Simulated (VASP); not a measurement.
# HfO2 in VASP: further runs, part 2 of 2

VASP 6.6.1. Earlier steps stand in the parts before.

**5. Single point, PBE+D3(BJ)**

INCAR

```
SYSTEM = HfO2
PREC = Accurate
ENCUT = 520
EDIFF = 1E-6
ISMEAR = 0
SIGMA = 0.02
LREAL = .False.
LASPH = .True.
NELM = 120
ALGO = Normal
ISIF = 2
LWAVE = .False.
LCHARG = .False.
LDIPOL = .True.
IDIPOL = 3
DIPOL = 0.5 0.5 0.500
GGA = PE
IVDW = 12
NBANDS = 18
GGA_COMPAT = .False.
NELMDL = -8
```

KPOINTS

```
Automatic mesh
0
Gamma
  9 9 1
  0 0 0
```

POSCAR

```
HfO2
1.0
    3.2426484686      0.0000000000      0.0000000000
   -1.6213242343      2.8082159493      0.0000000000
    0.0000000000      0.0000000000     32.0000000000
Hf O
1 2
Direct
    0.0000000000      0.0000000000      0.5000000000
    0.3333333333      0.6666666667      0.5304136562
    0.6666666667      0.3333333333      0.4695863438
```

Potentials or basis: VASP PAW PBE potentials, release 64 (Hf_pv, O).

Run with:

```
$ cat potpaw_PBE.64/Hf_pv/POTCAR potpaw_PBE.64/O/POTCAR > POTCAR
$ mpirun -np 1 vasp_std > vasp.out
```

OUTCAR:

```text
SYSTEM = HfO2
   PREC = Accurate
   ENCUT = 520
   EDIFF = 1E-6
   ISMEAR = 0
   LREAL = .False.
   LASPH = .True.
   NELM = 120
   ISIF = 2
   GGA = PE
   IVDW = 12
   NELMDL = -8
 IVDW          = 12

 ion  position               nearest neighbor table
   1  0.000  0.000  0.500-   2 2.11   3 2.11   2 2.11   3 2.11   3 2.11   2 2.11
   2  0.333  0.667  0.530-   1 2.11   1 2.11   1 2.11
   3  0.667  0.333  0.470-   1 2.11   1 2.11   1 2.11

  LATTYP: Found a hexagonal cell.
 ALAT       =     3.2426484686
 C/A-ratio  =     9.8684764352

  Lattice vectors:

 A1 = (   3.2426484686,   0.0000000000,   0.0000000000)
 A2 = (  -1.6213242343,   2.8082159493,   0.0000000000)
 A3 = (   0.0000000000,   0.0000000000,  32.0000000000)

Analysis of symmetry for initial positions (statically):
=====================================================================
 Subroutine PRICEL returns:
 Original cell was already a primitive cell.

 Routine SETGRP: Setting up the symmetry group for a
 hexagonal supercell.

 Subroutine GETGRP returns: Found 12 space group operations
 (whereof 12 operations were pure point group operations)
[... 161 lines left out ...]
 fundamental gap:      4.8824344309
 Fermi energy:        -6.5084660442

 k-point     1 :       0.0000    0.0000    0.0000
  band No.  band energies     occupation
      1     -35.7373      2.00000
      2     -35.2699      2.00000
      3     -35.2699      2.00000
      4     -23.7148      2.00000
      5     -21.8696      2.00000
      6     -10.1886      2.00000
[... 229 lines left out ...]
      5     -22.3850      2.00000
      6      -9.5540      2.00000
[... 10 lines left out ...]
     17       5.3945      0.00000
     18       6.2114      0.00000

------------------------ aborting loop because EDIFF is reached ----------------------------------------

 vacuum level on the upper side and lower side of the slab       (xc-potential included)        -0.007        -0.007

 Edisp (eV)   -0.32084

 E8    (eV) :    -0.1451

  FORCE on cell =-STRESS in cart. coord.  units (eV):
  Direction    XX          YY          ZZ          XY          YZ          ZX
  --------------------------------------------------------------------------------------
  -------------------------------------------------------------------------------------
  Total      -0.76379    -0.76379    -0.43649    -0.00000     0.00000    -0.00000
  in kB      -4.19957    -4.19957    -2.39995    -0.00000     0.00000    -0.00000
  external pressure =       -3.60 kB  Pullay stress =        0.00 kB

 VOLUME and BASIS-vectors are now :
 -----------------------------------------------------------------------------
  energy-cutoff  :      520.00
  volume of cell :      291.39
      direct lattice vectors                 reciprocal lattice vectors
     3.242648469  0.000000000  0.000000000     0.308389889  0.178048985  0.000000000
    -1.621324234  2.808215949  0.000000000     0.000000000  0.356097970  0.000000000
     0.000000000  0.000000000 32.000000000     0.000000000  0.000000000  0.031250000

 POSITION                                       TOTAL-FORCE (eV/Angst)
 -----------------------------------------------------------------------------------
      0.00000      0.00000     16.00000        -0.000000      0.000000      0.000000
     -0.00000      1.87214     16.97324        -0.000000      0.000000     -0.200329
      1.62132      0.93607     15.02676         0.000000     -0.000000      0.200329
 -----------------------------------------------------------------------------------
    total drift:                                0.000000      0.000000      0.000000

  FREE ENERGIE OF THE ION-ELECTRON SYSTEM (eV)
  ---------------------------------------------------
  free  energy   TOTEN  =       -30.1576504923 eV

  energy  without entropy=      -30.1576504923  energy(sigma->0) =      -30.15765049

 vacuum level on the upper side and lower side of the slab         1.249         1.249
```

OSZICAR:

```text
N       E                     dE             d eps       ncg     rms          rms(c)
DAV:   1     0.155464391006E+03    0.15546E+03   -0.99536E+03   536   0.889E+02
DAV:   2    -0.119358892906E+02   -0.16740E+03   -0.15840E+03   586   0.206E+02
DAV:   3    -0.349784277142E+02   -0.23043E+02   -0.22974E+02   520   0.826E+01
[... 17 lines left out ...]
DAV:  21    -0.298367830950E+02   -0.54860E-04   -0.19809E-06   528   0.419E-03    0.866E-04
DAV:  22    -0.298367948533E+02   -0.11758E-04   -0.16229E-07   560   0.155E-03    0.456E-04
DAV:  23    -0.298368043646E+02   -0.95113E-05   -0.26551E-07   410   0.151E-03    0.325E-04
DAV:  24    -0.298368062284E+02   -0.18638E-05   -0.64560E-08   486   0.775E-04    0.338E-04
DAV:  25    -0.298368069248E+02   -0.69646E-06   -0.61643E-09   508   0.320E-04
   1 F= -.30157650E+02 E0= -.30157650E+02  d E =-.155624E-32
```

It took 2.2 min on 1 thread of Intel Xeon 8481C, shared host; peak memory 0.4 GiB.

What came out:

| Item | Value |
| --- | --- |
| Free energy | -30.1577 eV |
| Largest force | 0.200 eV/Å |
| Band gap on the k mesh | 4.88 eV (least direct gap 5.08 eV) |
| Dispersion energy per atom | -0.107 eV |

Forces in eV/Å, atoms in the order of the input:
```
Hf   0.000  0.000  0.000
O    0.000  0.000 -0.200
O    0.000  0.000  0.200
```

Caveat: spin-orbit coupling is left out, which moves the levels of the heavy elements.

**6. Overview**

| cell | k mesh | smearing | gap on the mesh (eV) | largest force (eV/Å) |
| --- | --- | --- | --- | --- |
| a = 3.243, b = 3.243, c = 32.000 Å, angles 90.0, 90.0, 120.0°, 3 atoms, atomic positions A | 12 × 12 × 1 | gaussian 0.02 eV | 4.84 | 0.20 |
| a = 3.372, b = 3.372, c = 32.000 Å, angles 90.0, 90.0, 120.0°, 3 atoms, atomic positions B | 9 × 9 × 1 | gaussian 0.02 eV | 4.49 | 0.17 |
| a = 3.243, b = 3.243, c = 32.000 Å, angles 90.0, 90.0, 120.0°, 3 atoms, atomic positions A | 9 × 9 × 1 | gaussian 0.1 eV | 4.88 | 0.20 |
| a = 3.243, b = 3.243, c = 32.000 Å, angles 90.0, 90.0, 120.0°, 3 atoms, atomic positions A | 9 × 9 × 1 | gaussian 0.02 eV | 4.88 | 0.20 |

Alike in all rows: task single point; level PBE+D3(BJ); potentials or basis VASP PAW PBE potentials, release 64 (Hf_pv, O); no spin polarisation; cutoff (eV) 520.

Caveats: spin-orbit coupling is left out, which moves the levels of the heavy elements.

Total energies depend on the potentials used, so only differences within one code and one set of settings carry meaning.
